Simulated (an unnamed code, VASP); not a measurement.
## ZnAuC4N4 in VASP and in the unnamed code

The input INCAR:

```
PREC = Accurate
ENCUT = 520
EDIFF = 1E-7
ISMEAR = 0
SIGMA = 0.1
LREAL = False
LASPH = True
NELM = 150
ALGO = Normal
ISIF = 2
LWAVE = False
LCHARG = False
ISPIN = 2
MAGMOM = 0 0 0 0 0 1 0 0 0 0
LORBIT = 11
LMAXMIX = 4
GGA = PE
NBANDS = 44
```

File KPOINTS:

```
Automatic mesh
0
Gamma
  4 4 4
```

The input POSCAR:

```
ZnAuC4N4
1.0
    5.8826218900      0.0000000000      0.0000000000
    0.0000000000      5.8826218900      0.0000000000
    0.0000000000      0.0000000000      5.8826218900
Zn C Au N
1 4 1 4
Direct
    0.5000000000      0.5000000000      0.5000000000
    0.1881440800      0.1881440800      0.1881440800
    0.1881440800      0.8118559200      0.8118559200
    0.8118559200      0.1881440800      0.8118559200
    0.8118559200      0.8118559200      0.1881440800
    0.0000000000      0.0000000000      0.0000000000
    0.3029738000      0.3029738000      0.3029738000
    0.3029738000      0.6970262000      0.6970262000
    0.6970262000      0.3029738000      0.6970262000
    0.6970262000      0.6970262000      0.3029738000
```

Input for the unnamed code:

```yaml
crystal:
  lattice:
    - [5.88262189, 0.0, 0.0]
    - [0.0, 5.88262189, 0.0]
    - [0.0, 0.0, 5.88262189]
  atoms:
    - { symbol: Zn, position: [0.5, 0.5, 0.5] }
    - { symbol: C, position: [0.18814408, 0.18814408, 0.18814408] }
    - { symbol: C, position: [0.18814408, 0.81185592, 0.81185592] }
    - { symbol: C, position: [0.81185592, 0.18814408, 0.81185592] }
    - { symbol: C, position: [0.81185592, 0.81185592, 0.18814408] }
    - { symbol: Au, position: [0.0, 0.0, 0.0], spin: 1.0 }
    - { symbol: "N", position: [0.3029738, 0.3029738, 0.3029738] }
    - { symbol: "N", position: [0.3029738, 0.6970262, 0.6970262] }
    - { symbol: "N", position: [0.6970262, 0.3029738, 0.6970262] }
    - { symbol: "N", position: [0.6970262, 0.6970262, 0.3029738] }
basis:
  ecutwfc: 420
kpoints:
  mp_grid: { grid: [4, 4, 4] }
hamiltonian:
  xc: pbe
scf:
  occupations: { method: gaussian, width: 0.1 }
  lower_state_search: "off"
output:
  forces: true
  stress: true
  eigenvalues: true
  populations: true
magnetization:
  spin_polarized: true
```

Alike in both runs: task single point; functional PBE; k mesh 4 × 4 × 4; occupations gaussian, width 0.1 eV; collinear spin.

|  | VASP | unnamed code |
| --- | --- | --- |
| version | VASP 6.6.1 | unnamed code |
| potentials or method | VASP PAW PBE potentials, release 64 (Zn, C, Au, N) | scalar-relativistic, plane waves, PAW |
| plane-wave cutoff (eV) | 520 | 420 |
| valence electrons in the cell | 59 | 67 |

```csv
,VASP,unnamed code,unnamed code less VASP
gap on the k mesh at the Fermi level (eV),none,none,-
pressure (GPa),5.5,5.1,-0.31
rms of the force components (eV/Å),0.985,1.098,+0.1127
net moment per atom (μB),0.10,0.10,0.000
size of the moment on the site where the two differ most (μB),0.35,0.21,-0.142
```

Site moments also hang on the region over which each program counts them. Atom by atom the forces differ by 0.188 eV/Å (rms over components). A gap of «none» marks a metal or a gap that the smearing closes. VASP's potentials hold 59 valence electrons a cell and the unnamed code's 67, so a difference there can come from the potentials and not from the codes.

Neither program's run includes spin-orbit coupling. Noted on VASP's run: the standard files for N, O and F lose accuracy on very short bonds.

Time and hardware:

|  | VASP | unnamed code |
| --- | --- | --- |
| wall time | not given | 61 s |
| run on | 1 core | 1 thread |
| processor | Intel Xeon 6975P-C (Granite Rapids) | Arm Neoverse N1 |
| launch command | `mpirun -np 1 vasp_std > vasp.out` | `dft run input.yaml --threads 1 --pin off --max-ram 2560MiB --backend cpu --events-out ev --progress --plain --runs-dir out` |

Each time is that of a single run on a shared host, so it is rough. A run may also have computed things that aren't shown. The unnamed code was a development build.
